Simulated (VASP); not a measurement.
# GaP (Imm2) in VASP: single point with HSE06

Aim: the single point of GaP with HSE06.

All numbers are computed with VASP 6.6.1; they aren't measurements. Logs are shortened: lines on timing, memory, paths and dates and some standing lists are left out, and cuts for length are marked.

## (1) The cell of the first run

It takes space group Imm2 (No. 44, orthorhombic). Conventional cell: a = 3.758 Å, b = 3.951 Å, c = 5.451 Å, α = 90.00°, β = 90.00°, γ = 90.00°. Ga (site symmetry mm2) has 4 P at 2.34 to 2.38 Å within 3.1 Å. P (site symmetry mm2) has 4 Ga at 2.34 to 2.38 Å within 3.1 Å.

## (2) Single point, HSE06 (shear xy strain +5.0%)

POSCAR

```
GaP
1.0
    0.0682715257      2.7254102088      2.7254102088
    2.7254102088      0.0682715257      2.7254102088
    2.7936817345      2.7936817345      0.0000000000
Ga P
1 1
Direct
    0.0033231162      0.0033231162     -0.0033231162
    0.2466768838      0.2466768838      0.2533231162
```

INCAR.step1

```
SYSTEM = GaP
ALGO = Normal
EDIFF = 1E-5
ENCUT = 520
GGA = PE
ISIF = 2
ISMEAR = 0
KPAR = 2
LASPH = .TRUE.
LCHARG = .FALSE.
LREAL = .FALSE.
LWAVE = .TRUE.
NBANDS = 16
NELM = 80
PREC = Accurate
SIGMA = 0.01
```

INCAR.step2

```
SYSTEM = GaP
ALGO = Normal
EDIFF = 1E-6
ENCUT = 520
GGA = PE
HFSCREEN = 0.2079
ISIF = 2
ISMEAR = 0
ISTART = 1
KPAR = 2
LASPH = .TRUE.
LCHARG = .FALSE.
LHFCALC = .TRUE.
LREAL = .FALSE.
LWAVE = .FALSE.
NBANDS = 16
NELM = 80
PREC = Accurate
PRECFOCK = Normal
SIGMA = 0.01
```

KPOINTS

```
k-points
0
G
  6 6 6
  0 0 0
```

Potentials or basis: VASP PAW PBE potentials, release 64 (Ga_d, P).

Started as:

```
$ cat potpaw_PBE.64/Ga_d/POTCAR potpaw_PBE.64/P/POTCAR > POTCAR
$ cp INCAR.step1 INCAR
$ mpirun -np 2 vasp_std > vasp.out
$ cp INCAR.step2 INCAR
$ mpirun -np 2 vasp_std > vasp.out
```

OUTCAR:

```text
SYSTEM = GaP
   EDIFF = 1E-6
   ENCUT = 520
   GGA = PE
   HFSCREEN = 0.2079
   ISIF = 2
   ISMEAR = 0
   ISTART = 1
   LASPH = .TRUE.
   LHFCALC = .TRUE.
   LREAL = .FALSE.
   NELM = 80
   PREC = Accurate
   PRECFOCK = Normal

 ion  position               nearest neighbor table
   1  0.003  0.003  0.997-   2 2.34   2 2.34   2 2.38   2 2.38
   2  0.247  0.247  0.253-   1 2.34   1 2.34   1 2.38   1 2.38

  LATTYP: Found a body centered orthorhombic cell.
 ALAT       =     3.7577615627
 B/A-ratio  =     1.0513872506
 C/A-ratio  =     1.4505498357

  Lattice vectors:

 A1 = (   2.7254102088,   0.0682715257,  -2.7254102088)
 A2 = (  -2.7254102088,  -0.0682715257,  -2.7254102088)
 A3 = (   0.0682715257,   2.7254102088,   2.7254102088)

Analysis of symmetry for initial positions (statically):
=====================================================================
 Subroutine PRICEL returns:
 Original cell was already a primitive cell.

 Routine SETGRP: Setting up the symmetry group for a
 body centered orthorhombic supercell.

 Subroutine GETGRP returns: Found  4 space group operations
 (whereof  4 operations were pure point group operations)
 out of a pool of  8 trial point group operations.

The static configuration has the point symmetry C_2v.

Analysis of symmetry for dynamics (positions and initial velocities):
=====================================================================
 Subroutine PRICEL returns:
 Original cell was already a primitive cell.

 Routine SETGRP: Setting up the symmetry group for a
 body centered orthorhombic supercell.

 Subroutine GETGRP returns: Found  4 space group operations
 (whereof  4 operations were pure point group operations)
 out of a pool of  8 trial point group operations.

The dynamic configuration has the point symmetry C_2v.

 Subroutine INISYM returns: Found  4 space group operations
 (whereof  4 operations are pure point group operations),
 and found     1 'primitive' translations

----------------------------------------------------------------------------------------

                                     Primitive cell

  volume of cell :      40.4625

  direct lattice vectors                    reciprocal lattice vectors
     0.068271526  2.725410209  2.725410209    -0.188172339  0.188172339  0.183458622
     2.725410209  0.068271526  2.725410209     0.188172339 -0.188172339  0.183458622
     2.793681734  2.793681734  0.000000000     0.178975291  0.178975291 -0.183458622

  length of vectors
     3.854916681  3.854916681  3.950862598     0.323225500  0.323225500  0.312604183

  position of ions in fractional coordinates (direct lattice)
     0.003323116  0.003323116  0.996676884
     0.246676884  0.246676884  0.253323116

  ion indices of the primitive-cell ions
   primitive index   ion index
                 1           1
                 2           2

----------------------------------------------------------------------------------------

 KPOINTS: k-points

Automatic generation of k-mesh.
 Grid dimensions read from file:
 generate k-points for:    6    6    6

 Generating k-lattice:

  Cartesian coordinates                     Fractional coordinates (reciprocal lattice)
    -0.031362056  0.031362056  0.030576437     0.166666667  0.000000000  0.000000000
     0.031362056 -0.031362056  0.030576437     0.000000000  0.166666667  0.000000000
     0.029829215  0.029829215 -0.030576437     0.000000000  0.000000000  0.166666667

  Length of vectors
     0.053870917  0.053870917  0.052100697

  Shift w.r.t. Gamma in fractional coordinates (k-lattice)
     0.000000000  0.000000000  0.000000000

 Subroutine IBZKPT returns following result:
 ===========================================

 Found     46 irreducible k-points:

 Following reciprocal coordinates:
            Coordinates               Weight
  0.000000  0.000000  0.000000      1.000000
  0.166667  0.000000  0.000000      4.000000
  0.333333  0.000000  0.000000      4.000000
  0.500000  0.000000  0.000000      2.000000
  0.166667  0.166667  0.000000      2.000000
  0.333333  0.166667  0.000000      4.000000
[... 16 lines left out ...]
 -0.166667  0.333333  0.166667      4.000000
  0.500000  0.500000  0.166667      4.000000
 [... further k-points ...]
   k-points           NKPTS =     46   k-points in BZ     NKDIM =    216   number of bands    NBANDS=     16
   number of dos      NEDOS =    301   number of ions     NIONS =      2
   total plane-waves  NPLWV =  27000
   dimension x,y,z NGX =    30 NGY =   30 NGZ =   30
   dimension x,y,z NGXF=    60 NGYF=   60 NGZF=   60
   ions per type =               1   1
   NGX,Y,Z   is equivalent  to a cutoff of  12.94, 12.94, 12.62 a.u.
   NGXF,Y,Z  is equivalent  to a cutoff of  25.88, 25.88, 25.25 a.u.
 SYSTEM =  GaP
   PREC   = accura    normal or accurate (medium, high low for compatibility)
   ISTART =      1    job   : 0-new  1-cont  2-samecut
   ICHARG =      0    charge: 1-file 2-atom 10-const
   ISPIN  =      1    spin polarized calculation?
   LNONCOLLINEAR =      F non collinear calculations
   LSORBIT =      F    spin-orbit coupling
   LASPH  =      T    aspherical Exc in radial PAW
   ENCUT  =  520.0 eV  38.22 Ry    6.18 a.u.   7.17  7.17  7.35*2*pi/ulx,y,z
   NELM   =     80;   NELMIN=  2; NELMDL=  0     # of ELM steps
   EDIFF  = 0.1E-05   stopping-criterion for ELM
   LREAL  =      F    real-space projection
   EDIFFG = 0.1E-04   stopping-criterion for IOM
   NSW    =      0    number of steps for IOM
   IBRION =     -1    ionic relax: 0-MD 1-quasi-New 2-CG
   NFREE  =      0    steps in history (QN), initial steepest desc. (CG)
   ISIF   =      2    stress and relaxation
   ISYM   =      3    0-nonsym 1-usesym 2-fastsym
   POTIM  = 0.5000    time-step for ionic-motion
   TEBEG  =    0.0;   TEEND  =   0.0 temperature during run
   PSTRESS=    0.0 pullay stress
   NELECT =      18.0000    total number of electrons
   NUPDOWN=      -1.0000    fix difference up-down
   EMIN   =  10.00;   EMAX   =-10.00  energy-range for DOS
   EFERMI =   0.00;   METHOD = LEGACY
   ISMEAR =     0;   SIGMA  =   0.01  broadening in eV -4-tet -1-fermi 0-gaus
   EFERMI_NEDOS =   21; number of points for ismear=-14 and -15
   IALGO  =     38    algorithm
   IMIX   =      1    mixing-type and parameters
     AMIX     =   0.40;   BMIX     =  1.00
     AMIX_MAG =   1.60;   BMIX_MAG =  1.00
  volume/ion in A,a.u.               =      20.23       136.53
  Fermi-wavevector in a.u.,A,eV,Ry     =   1.249726  2.361639 21.249770  1.561814
  Thomas-Fermi vector in A             =   2.383753
   LORBIT       =      0    0 simple, 1 ext, 2 COOP (PROOUT), +10 PAW based schemes
   GGA     = PE    functional components
   LHFCALC =     T    Hartree Fock is set to
   PRECFOCK=normal    Normal, Fast or Accurate (Low or Medium for compatibility)
   ENCUT4O =  -1.0   cutoff for four orbital integrals eV
   NKREDX  =     1    reduce k-point grid by
   NKREDY  =     1    reduce k-point grid by
   NKREDZ  =     1    reduce k-point grid by
   AEXX    =    0.2500 exact exchange contribution
   HFSCREEN=    0.2079 screening length (either q_TF or 0.3 A-1)
   HFSCREENC=   0.2079 screening length for correlation (either q_TF or 0.3 A-1)
   ENCUTFOCK=  -1.0 apply spherical cutoff to Coloumb kernel
   IVDW    =     0    specifies the selected vdW correction
   LEPSILON=     F    determine dielectric tensor
   LRPA    =     F    only Hartree local field effects (RPA)
 non-spin polarized calculation
 Gauss-broadening in eV      SIGMA  =   0.01
  energy-cutoff  :      520.00
  volume of cell :       40.46
 maximum number of plane-waves:      1101
 NGX is ok and might be reduce to    30
  NGX = 24; NGY = 24; NGZ = 24

 number of electron      18.0000001 magnetization

 Free energy of the ion-electron system (eV)
  ---------------------------------------------------
  ext. energy  EPLUGINS =         0.00000000
  ---------------------------------------------------
  free energy    TOTEN  =       -10.75686715 eV

  energy without entropy =      -10.75686715  energy(sigma->0) =      -10.75686715

 E-fermi :   4.5858     XC(G=0):  -8.1594

 val. band max:        4.4295617971   @ k =   0.0000   0.0000   0.0000
 cond. band min:       6.2117121546   @ k =   0.5000   0.5000   0.0000
 fundamental gap:      1.7821503575
 Fermi energy:         4.5857573615

 k-point     1 :       0.0000    0.0000    0.0000
  band No.  band energies     occupation
      1     -12.8377      2.00000
      2     -12.8362      2.00000
      3     -12.8332      2.00000
      4     -12.7353      2.00000
      5     -12.7344      2.00000
      6      -9.5614      2.00000
[... 8 lines left out ...]
     15      15.1201      0.00000
     16      15.1558      0.00000

 k-point     2 :       0.1667    0.0000    0.0000
  band No.  band energies     occupation
      1     -12.8541      2.00000
      2     -12.8282      2.00000
      3     -12.8254      2.00000
      4     -12.7351      2.00000
      5     -12.7348      2.00000
      6      -9.1630      2.00000
[... 8 lines left out ...]
     15      14.2558      0.00000
     16      15.4058      0.00000

 k-point     3 :       0.3333    0.0000    0.0000
  band No.  band energies     occupation
      1     -12.8859      2.00000
      2     -12.8153      2.00000
      3     -12.8128      2.00000
      4     -12.7334      2.00000
      5     -12.7302      2.00000
      6      -8.0885      2.00000
[... 8 lines left out ...]
     15      14.7889      0.00000
     16      15.3962      0.00000

 k-point     4 :       0.5000    0.0000    0.0000
  band No.  band energies     occupation
      1     -12.9012      2.00000
      2     -12.8108      2.00000
      3     -12.8084      2.00000
      4     -12.7307      2.00000
      5     -12.7259      2.00000
      6      -7.2082      2.00000
[... 8 lines left out ...]
     15      16.9860      0.00000
     16      17.5057      0.00000

 k-point     5 :       0.1667    0.1667    0.0000
  band No.  band energies     occupation
      1     -12.8628      2.00000
      2     -12.8243      2.00000
      3     -12.8179      2.00000
      4     -12.7417      2.00000
      5     -12.7297      2.00000
      6      -9.0522      2.00000
[... 8 lines left out ...]
     15      15.6217      0.00000
     16      16.3053      0.00000

 k-point     6 :       0.3333    0.1667    0.0000
  band No.  band energies     occupation
      1     -12.8861      2.00000
      2     -12.8142      2.00000
      3     -12.8036      2.00000
      4     -12.7444      2.00000
      5     -12.7266      2.00000
      6      -8.2078      2.00000
[... 8 lines left out ...]
     15      15.9960      0.00000
     16      17.0417      0.00000
[... 267 lines left out ...]
 k-point    21 :       0.5000    0.3333    0.1667
  band No.  band energies     occupation
      1     -12.9004      2.00000
      2     -12.8055      2.00000
      3     -12.7917      2.00000
      4     -12.7478      2.00000
      5     -12.7254      2.00000
      6      -7.3132      2.00000
[... 8 lines left out ...]
     15      17.3577      0.00000
     16      18.9035      0.00000

 k-point    22 :      -0.3333    0.3333    0.1667
  band No.  band energies     occupation
      1     -12.9075      2.00000
      2     -12.8045      2.00000
      3     -12.7850      2.00000
      4     -12.7440      2.00000
      5     -12.7285      2.00000
      6      -6.5260      2.00000
[... 8 lines left out ...]
     15      17.8755      0.00000
     16      18.1889      0.00000

 k-point    23 :      -0.1667    0.3333    0.1667
  band No.  band energies     occupation
      1     -12.9054      2.00000
      2     -12.8023      2.00000
      3     -12.7918      2.00000
      4     -12.7481      2.00000
      5     -12.7239      2.00000
      6      -7.2066      2.00000
[... 8 lines left out ...]
     15      17.9079      0.00000
     16      19.4393      0.00000

 k-point    24 :       0.5000    0.5000    0.1667
  band No.  band energies     occupation
      1     -12.9160      2.00000
      2     -12.7898      2.00000
      3     -12.7829      2.00000
      4     -12.7577      2.00000
      5     -12.7197      2.00000
      6      -6.7579      2.00000
[... 8 lines left out ...]
     15      17.5661      0.00000
     16      19.0199      0.00000

 [... further k-points ...]

------------------------ aborting loop because EDIFF is reached ----------------------------------------

  FORCE on cell =-STRESS in cart. coord.  units (eV):
  Direction    XX          YY          ZZ          XY          YZ          ZX
  --------------------------------------------------------------------------------------
  -------------------------------------------------------------------------------------
  Total        0.1715551      0.1715551      0.1338227     -0.9257198      0.0000000      0.0000000
  in kB        6.7929949      6.7929949      5.2989183    -36.6553289      0.0000000      0.0000000
  external PRESSURE =       6.2949693 kB  Pullay stress =       0.0000000 kB

 VOLUME and BASIS-vectors are now :
 -----------------------------------------------------------------------------
  energy-cutoff  :      520.00
  volume of cell :       40.46
      direct lattice vectors                 reciprocal lattice vectors
     0.068271526  2.725410209  2.725410209    -0.188172339  0.188172339  0.183458622
     2.725410209  0.068271526  2.725410209     0.188172339 -0.188172339  0.183458622
     2.793681734  2.793681734  0.000000000     0.178975291  0.178975291 -0.183458622

 POSITION                                       TOTAL-FORCE (eV/Angst)
 -----------------------------------------------------------------------------------
      2.79368      2.79368      0.01811         0.000000      0.000000      0.005455
      1.39684      1.39684      1.34459        -0.000000     -0.000000     -0.005455
 -----------------------------------------------------------------------------------
    total drift:                                0.000002      0.000004     -0.000119

  FREE ENERGIE OF THE ION-ELECTRON SYSTEM (eV)
  ---------------------------------------------------
  free  energy   TOTEN  =       -10.7568671529 eV

  energy  without entropy=      -10.7568671529  energy(sigma->0) =      -10.75686715
```

Run time: 58 min. Hardware: 2 MPI ranks of Intel Xeon Platinum 8259CL at 2.50GHz (Skylake/Cascade Lake), shared host; peak memory 0.29 GiB.

What came out:

* Free energy: -10.7569 eV
* Pressure: 0.6 GPa
* Largest force: 0.005 eV/Å
* Band gap on the k mesh: 1.78 eV (least direct gap 2.47 eV)

Forces in eV/Å, atoms in the order of the input:
```
Ga   0.000  0.000  0.005
P    0.000  0.000 -0.005
```

Caveat: the cell differs from its parent crystal (shear xy strain +5.0%); the PAW data sets were made with another functional, which shifts forces and pressure a little.
